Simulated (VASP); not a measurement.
# BAs (P1) in VASP: settings compared, part 2 of 2

VASP 6.6.1. The steps go on from the part before.

### 4 Single point, r2SCAN

POSCAR reads:

```
BAs
1.0
    0.0000000000      4.7837352089      4.7837352089
    4.7837352089      0.0000000000      4.7837352089
    4.7837352089      4.7837352089      0.0000000000
B As
8 8
Direct
    0.0095672101     -0.0032510161      0.0032754739
   -0.0113163663      0.0171091201      0.4885123022
   -0.0060611632      0.5152379662     -0.0012141140
   -0.0181534922      0.5028197413      0.5207364938
    0.4915134089      0.0006655887      0.0040472558
    0.5125674589     -0.0223795832      0.4951212591
    0.4852611816      0.4975478148      0.0098502526
    0.4896364238      0.4757132033      0.5195239476
    0.1191352521      0.1253734736      0.1294823967
    0.1284753384      0.1224235821      0.6227723463
    0.1300865271      0.6216714283      0.1235782237
    0.1195032699      0.6267851102      0.6204287801
    0.6272169903      0.1299221158      0.1223913897
    0.6254791223      0.1254016942      0.6253984323
    0.6324696849      0.6199432808      0.1314348459
    0.6244130098      0.6308654991      0.6187634496
```

INCAR.step1 reads:

```
SYSTEM = BAs
PREC = Accurate ; ENCUT = 520
ISMEAR = -1 ; SIGMA = 0.069
LREAL = Auto ; LASPH = .True.
NELM = 100 ; NBANDS = 46
GGA = PE ; ALGO = Normal
EDIFF = 1E-4 ; LWAVE = .True.
LCHARG = .False.
```

INCAR.step2 reads:

```
SYSTEM = BAs
PREC = Accurate ; ENCUT = 520
EDIFF = 1E-6 ; ISMEAR = -1
SIGMA = 0.069 ; LREAL = Auto
LASPH = .True. ; NELM = 100
ALGO = Normal ; ISIF = 2
LWAVE = .False. ; LCHARG = .False.
METAGGA = R2SCAN ; LMIXTAU = .True.
NBANDS = 46 ; ISTART = 1
```

KPOINTS reads:

```
regular mesh
0
Gamma
  2 2 2
  0 0 0
```

On the command line:

```console
$ cat potpaw_PBE.64/B/POTCAR potpaw_PBE.64/As/POTCAR > POTCAR
$ cp INCAR.step1 INCAR
$ mpirun -np 1 vasp_std > vasp.out
$ cp INCAR.step2 INCAR
$ mpirun -np 1 vasp_std > vasp.out
```

Wall time 5.6 min (1 thread of AMD EPYC 7R13 (Zen 3), shared host); peak memory 0.34 GiB.

Results (log left out):

- Free energy: -175.4742 eV
- Pressure: 2.2 GPa
- Largest force: 3.309 eV/Å
- Band gap on the k mesh: 0.88 eV, direct

Forces in eV/Å, atoms in the order of the input:
```
B   -0.416 -1.026 -0.467
B   -0.083  1.860 -0.402
B   -1.309  0.483 -0.296
B   -2.249 -0.023  0.808
B   -0.161  0.808  0.433
B    2.349 -1.479  1.634
B   -0.600  0.875  2.142
B    0.782 -1.188  2.651
As  -0.029 -0.632  1.439
As   0.242  0.110 -0.093
As   1.754 -0.227 -0.882
As   1.219  0.325  0.270
As  -0.896  0.099 -0.694
As  -0.843  0.347 -2.102
As   0.669 -1.339 -1.319
As  -0.428  1.007 -3.123
```

Stress tensor (GPa, compression positive):
```
 2.13 -2.04  0.02
-2.04  2.40  0.38
 0.02  0.38  2.04
```

Levels at points of the mesh, in eV from the valence-band top:
| k point | band 28 | band 29 | band 30 | band 31 | band 32 | band 33 | band 34 | band 35 | band 36 | band 37 |
| --- | --- | --- | --- | --- | --- | --- | --- | --- | --- | --- |
| (0.00, 0.00, 0.00) | -2.10 | -2.04 | -0.68 | -0.32 | 0.00 | 0.88 | 1.06 | 1.11 | 1.16 | 1.32 |
| (0.50, 0.00, 0.00) | -3.52 | -1.96 | -1.87 | -1.32 | -1.06 | 1.94 | 2.05 | 2.09 | 2.18 | 2.31 |
| (0.00, 0.50, 0.00) | -3.55 | -2.05 | -1.72 | -1.49 | -1.14 | 1.93 | 2.01 | 2.04 | 2.17 | 2.28 |
| (0.00, 0.00, 0.50) | -3.64 | -1.97 | -1.78 | -1.51 | -1.38 | 1.77 | 1.92 | 2.04 | 2.12 | 2.17 |
| (0.50, 0.50, 0.50) | -3.63 | -1.95 | -1.84 | -1.48 | -1.30 | 1.86 | 1.92 | 2.01 | 2.16 | 2.17 |
| (0.50, 0.50, 0.00) | -3.17 | -2.77 | -2.55 | -2.31 | -2.21 | 1.31 | 1.35 | 3.09 | 3.13 | 3.38 |
| (0.00, 0.50, 0.50) | -3.11 | -2.63 | -2.50 | -2.46 | -2.26 | 1.29 | 1.40 | 3.19 | 3.22 | 3.24 |
| (0.50, 0.00, 0.50) | -3.08 | -2.64 | -2.48 | -2.32 | -2.24 | 1.20 | 1.44 | 3.06 | 3.10 | 3.38 |

Caveat: the k points lie up to 0.57 Å⁻¹ apart; the PAW data sets were made with another functional, which shifts forces and pressure a little. r2SCAN opens gaps a little over a GGA but as a rule still falls short of measured ones.

### 5 Single point, r2SCAN

POSCAR reads:

```
BAs
1.0
    0.0000000000      4.7837352089      4.7837352089
    4.7837352089      0.0000000000      4.7837352089
    4.7837352089      4.7837352089      0.0000000000
B As
8 8
Direct
    0.0032812226     -0.0048870807     -0.0058016380
   -0.0014674725     -0.0028356503      0.5089694336
    0.0120488483      0.4961132664     -0.0086563111
    0.0050103108      0.4866975069      0.4893262059
    0.5019873373     -0.0064814415      0.0133526412
    0.4977845545      0.0270084974      0.4842700105
    0.5238347004      0.5100824760     -0.0099080526
    0.4905883995      0.5134611120      0.4986904366
    0.1127580178      0.1315075924      0.1303007948
    0.1336458796      0.1182018810      0.6204859530
    0.1320308237      0.6187180876      0.1275395634
    0.1083765044      0.6331977770      0.6164192563
    0.6324462722      0.1337825929      0.1161954991
    0.6222231938      0.1181242220      0.6314373326
    0.6354844838      0.6143135796      0.1435166183
    0.6182635265      0.6293901875      0.6183983584
```

INCAR.step1 reads:

```
SYSTEM = BAs
PREC = Accurate
ENCUT = 520
ISMEAR = -1
SIGMA = 0.069
LREAL = Auto
LASPH = .True.
NELM = 100
NBANDS = 46
GGA = PE
ALGO = Normal
EDIFF = 1E-4
LWAVE = .True.
LCHARG = .False.
```

INCAR.step2 reads:

```
SYSTEM = BAs
PREC = Accurate
ENCUT = 520
EDIFF = 1E-6
ISMEAR = -1
SIGMA = 0.069
LREAL = Auto
LASPH = .True.
NELM = 100
ALGO = Normal
ISIF = 2
LWAVE = .False.
LCHARG = .False.
METAGGA = R2SCAN
LMIXTAU = .True.
NBANDS = 46
ISTART = 1
```

KPOINTS reads:

```
Automatic mesh
0
Gamma
  2 2 2
  0 0 0
```

On the command line:

```console
$ cat potpaw_PBE.64/B/POTCAR potpaw_PBE.64/As/POTCAR > POTCAR
$ cp INCAR.step1 INCAR
$ mpirun -np 1 vasp_std > vasp.out
$ cp INCAR.step2 INCAR
$ mpirun -np 1 vasp_std > vasp.out
```

Run time: 5.7 min. Hardware: 1 thread of AMD EPYC 7R13 (Zen 3), shared host; peak memory 0.34 GiB.

The run converged. Its results:

```yaml
Free_energy: -175.7590 eV
Pressure: 1.4 GPa
Largest_force: 2.200 eV/Å
Band_gap_on_the_k_mesh: 1.07 eV
```

Forces on the atoms (eV/Å):
```
B    0.531  0.633  0.203
B   -0.197 -1.264  0.024
B    0.883 -0.090 -0.017
B    1.466 -0.291 -0.269
B   -0.001 -0.771 -0.159
B   -1.304  1.116 -1.096
B    0.137 -0.640 -1.451
B   -0.179  0.839 -1.848
As  -1.445  1.055  0.152
As   0.610 -0.156 -0.214
As  -1.083 -0.428  1.085
As  -0.678  1.371  0.073
As  -0.135 -0.417 -0.022
As   1.419  0.145  0.797
As  -0.543 -1.648  1.353
As   0.521  0.547  1.390
```

Stress tensor (GPa, compression positive):
```
 1.51  1.10  0.07
 1.10  1.35 -0.44
 0.07 -0.44  1.40
```

Levels at points of the mesh, in eV from the valence-band top:
| k point | band 29 | band 30 | band 31 | band 32 | band 33 | band 34 | band 35 | band 36 |
| --- | --- | --- | --- | --- | --- | --- | --- | --- |
| (0.00, 0.00, 0.00) | -1.87 | -0.52 | -0.27 | 0.00 | 1.07 | 1.22 | 1.30 | 1.32 |
| (0.50, 0.00, 0.00) | -1.80 | -1.75 | -1.45 | -1.08 | 1.95 | 2.01 | 2.12 | 2.31 |
| (0.00, 0.50, 0.00) | -1.81 | -1.55 | -1.43 | -1.23 | 2.08 | 2.10 | 2.20 | 2.24 |
| (0.00, 0.00, 0.50) | -1.77 | -1.49 | -1.24 | -1.22 | 2.06 | 2.14 | 2.28 | 2.38 |
| (0.50, 0.50, 0.50) | -1.66 | -1.51 | -1.30 | -1.25 | 2.13 | 2.19 | 2.26 | 2.34 |
| (0.50, 0.50, 0.00) | -2.54 | -2.46 | -2.18 | -2.13 | 1.47 | 1.55 | 3.28 | 3.36 |
| (0.00, 0.50, 0.50) | -2.44 | -2.35 | -2.23 | -2.13 | 1.48 | 1.55 | 3.32 | 3.38 |
| (0.50, 0.00, 0.50) | -2.53 | -2.38 | -2.17 | -2.09 | 1.42 | 1.59 | 3.27 | 3.30 |

Caveat: the k points lie up to 0.57 Å⁻¹ apart; the PAW data sets were made with another functional, which shifts forces and pressure a little.
